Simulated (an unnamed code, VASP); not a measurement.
**Two plane-wave programs on GaN**

POSCAR

```
GaN
1.0
    0.0000000000      2.2535006100      2.2535006100
    2.2535006100      0.0000000000      2.2535006100
    2.2535006100      2.2535006100      0.0000000000
Ga N
1 1
Direct
    0.0000000000      0.0000000000      0.0000000000
    0.2500000000      0.2500000000      0.2500000000
```

INCAR.step1

```
SYSTEM = GaN
ALGO = Normal ; EDIFF = 1E-5
ENCUT = 1460 ; GGA = PE
GGA_COMPAT = .FALSE. ; ISMEAR = 0
LASPH = .TRUE. ; LCHARG = .FALSE.
LREAL = .FALSE. ; LWAVE = .TRUE.
NBANDS = 16 ; NELM = 120
PREC = Accurate ; SIGMA = 0.1
```

The input INCAR.step2:

```
SYSTEM = GaN
ALGO = Normal ; EDIFF = 1E-6
ENCUT = 1460 ; GGA_COMPAT = .FALSE.
ISIF = 2 ; ISMEAR = 0
ISTART = 1 ; LASPH = .TRUE.
LCHARG = .TRUE. ; LELF = .TRUE.
LMIXTAU = .TRUE. ; LREAL = .FALSE.
LVHAR = .TRUE. ; LWAVE = .FALSE.
METAGGA = R2SCAN ; NBANDS = 16
NELM = 120 ; PREC = Accurate
SIGMA = 0.1
```

The input KPOINTS:

```
k-points
0
G
  8 8 8
  0 0 0
```

Input for the unnamed code:

```yaml
crystal:
  lattice:
    - [0.0, 2.25350061, 2.25350061]
    - [2.25350061, 0.0, 2.25350061]
    - [2.25350061, 2.25350061, 0.0]
  atoms:
    - { symbol: Ga, position: [0.0, 0.0, 0.0] }
    - { symbol: "N", position: [0.25, 0.25, 0.25] }
basis:
  ecutwfc: 500
kpoints:
  mp_grid: { grid: [8, 8, 8] }
hamiltonian:
  xc: r2scan
  pseudopotentials: { kind: paw, paw: { folder: soft_1 } }
scf:
  occupations: { method: gaussian, width: 0.1 }
output:
  forces: true
  stress: true
  eigenvalues: true
```

Alike in both runs: task single point; functional r2SCAN; k mesh 8 × 8 × 8; occupations gaussian, width 0.1 eV; no spin polarisation.

```csv
,VASP,unnamed code
version,VASP 6.6.1,unnamed code
potentials or method,"VASP PAW PBE potentials, release 64 (Ga_d, N_h)","scalar-relativistic, plane waves, PAW"
plane-wave cutoff (eV),1460,500
valence electrons in the cell,18,18
```

|  | VASP | unnamed code | unnamed code less VASP |
| --- | --- | --- | --- |
| gap on the k mesh at the Fermi level (eV) | 2.12 | 2.13 | +0.010 |
| least direct gap on the mesh (eV) | 2.12 | 2.13 | +0.010 |
| pressure (GPa) | -0.1 | -1.1 | -1.07 |

VASP's potentials were made for PBE, not for r2SCAN. With one functional, cell and mesh, what is left measures potentials, basis and numerics.

Run times:

- unnamed code: 0.75 s of wall time on 2 threads of an Intel Xeon 6975P-C (Granite Rapids), started by `dft run input.yaml --threads 2 --pin off --max-ram 6144MiB --backend cpu --events-out ev --progress --plain --runs-dir out`.

Each run was timed once on a shared host, so it is rough. A time includes anything else that the run computed. The unnamed code was a development build. These times show the scale of the cost.
